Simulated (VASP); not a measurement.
The system is La2TiF.

```
La Ti F
1.0
     3.57982    0.00000    0.00000
     0.00000    3.57982    0.00000
     0.00000    0.00000    7.19108
La Ti F
2 1 1
Cartesian
  0.0000 0.0000 5.3321
  0.0000 0.0000 1.8589
  1.7899 1.7899 3.5955
  1.7899 1.7899 0.0000
```

The cell was built from a structure type or drawn by symmetry, and may not be a known phase.

* Program: VASP 6.6.1
* Task: relaxation of cell and atoms
* Functional: PBE
* Potentials or basis: VASP PAW PBE potentials, release 64 (La, Ti_sv, F)
* Cutoff: 600 eV
* k mesh: 6 × 6 × 4
* Occupations: gaussian, width 0.1 eV
* Spin: collinear spin
* Starting moments: [0.0, 0.0, 1.0, 0.0] μB

At the start: pressure 4.6 GPa; volume 23.04 Å³/atom.

Q: Where does the relaxation end?

A: Over 11 steps the energy falls by 161.1 meV/atom and the volume is 23.62 Å³/atom (+2.5 %); space group P4/mmm (No. 123, to 0.1 Å) before and after; moment 0.00 μB per cell.

The path:
| step | energy change (eV) | largest force (eV/Å) | pressure (GPa) | volume (Å³) |
| --- | --- | --- | --- | --- |
| 1 | 0.0000 | 1.1939 | 4.63 | 92.15 |
| 2 | -0.2860 | 0.3818 | -0.67 | 101.26 |
| 3 | -0.2959 | 0.1801 | -1.86 | 103.94 |
| 4 | -0.4118 | 0.1675 | -1.38 | 101.75 |
| 5 | -0.6353 | 0.1677 | 0.24 | 94.53 |
| 6 | -0.6373 | 0.1564 | 0.04 | 95.31 |
| 7 | -0.6373 | 0.1579 | 0.09 | 95.13 |
| 8 | -0.6411 | 0.0934 | -0.09 | 95.21 |
| 9 | -0.6432 | 0.0019 | -0.36 | 95.34 |
| 10 | -0.6436 | 0.0126 | 0.23 | 93.80 |
| 11 | -0.6442 | 0.0079 | -0.03 | 94.46 |

Final structure:
```yaml
crystal:
  lattice:
    - [3.34246, 0.00000, 0.00000]
    - [0.00000, 3.34246, 0.00000]
    - [0.00000, 0.00000, 8.45514]
  atoms:
    - { symbol: La, position: [0.00000, 0.00000, 0.76901] }
    - { symbol: La, position: [0.00000, 0.00000, 0.23099] }
    - { symbol: Ti, position: [0.50000, 0.50000, 0.50000] }
    - { symbol: F, position: [0.50000, 0.50000, 0.00000] }
```

Caveat: a cell axis changed by over 15 % at a fixed basis, so the end point is rough.

Cost: the PBE cell relaxation behind this (4 atoms in its input) took 1.9 h of wall time on one MPI rank of Intel Xeon 8259CL. Launch command: `mpirun -np 1 vasp_std > vasp.out`. The host was shared with other jobs, which can slow a run.
